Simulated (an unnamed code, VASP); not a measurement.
# Sc2NbAl3V6N12 in VASP and in the unnamed code

```xyz
24
Lattice="-4.2645 -4.2532 0.0050 0.0285 4.2196 4.1781 -4.1846 4.1782 -4.1652" Properties=species:S:1:pos:R:3 pbc="T T T"
N    -4.2909    4.1251   -2.1602
N    -6.2959    2.1581   -2.1280
N    -4.1866    1.9885    0.0401
N    -2.0831    4.1637    0.0289
N    -2.1741    2.0164    2.0913
N    -4.1353    0.0708    2.0903
N    -4.2198    6.2970    0.1132
N    -6.3895    4.2002   -0.0973
N    -4.1736   -0.0577   -1.9819
N    -2.0654    2.0189   -2.0033
N    -2.1259    0.0015    0.0188
N    -4.2203   -2.1575   -0.0081
Al   -4.1537    1.9888   -1.9658
Al   -6.2615    4.1572   -2.1187
Al   -4.2020    2.1116    2.1282
Sc   -6.4076   -0.0152   -2.1263
Sc   -4.2170    4.1601    0.0108
V    -1.9854    2.2041    4.0828
V    -0.0561    4.1082    4.0401
V    -4.3438   -0.1320    0.1485
V    -1.9577    2.2058    0.1152
V    -0.0855    2.2411    2.1423
V    -1.9411    4.0927    2.0690
Nb   -6.3959    2.0153    0.0111
```

Alike in both runs: functional PBE; k mesh 4 × 4 × 3; occupations gaussian, width 0.1 eV; no spin polarisation.

The unnamed code relaxed the structure, and its values are those at the end. VASP's run is a single point on that final structure, the one shown.

|  | VASP | unnamed code |
| --- | --- | --- |
| version | VASP 6.6.1 | unnamed code |
| potentials or method | VASP PAW PBE potentials, release 64 (N, Al, Sc_sv, V_sv, Nb_sv) | scalar-relativistic, plane waves, PAW |
| plane-wave cutoff (eV) | 520 | 420 |
| valence electrons in the cell | 182 | 182 |

The unnamed code gave:

- gap on the k mesh at the Fermi level (eV): none
- pressure (GPa): -0.1
- rms of the force components (eV/Å): 0.009

Question: What did VASP give for the same quantities?

Answer: gap on the k mesh at the Fermi level (eV): none; pressure (GPa): 0.4; rms of the force components (eV/Å): 0.024.

A gap of «none» marks a metal or a gap that the smearing closes.

Run times:

|  | VASP | unnamed code |
| --- | --- | --- |
| wall time | not given | 58 s |
| run on | 1 core | 4 threads |
| processor | Intel Xeon 8259CL | Intel Xeon 6975P-C (Granite Rapids) |
| launch command | `mpirun -np 1 vasp_std > vasp.out` | `dft run input.yaml --threads 4 --pin off --max-ram 9216MiB --backend cpu --events-out ev --progress --plain --runs-dir out` |

Each run was timed once on a shared host, so it is rough. The unnamed code's time covers its whole relaxation, of 5 steps. The unnamed code was a development build. These times show the scale of the cost.
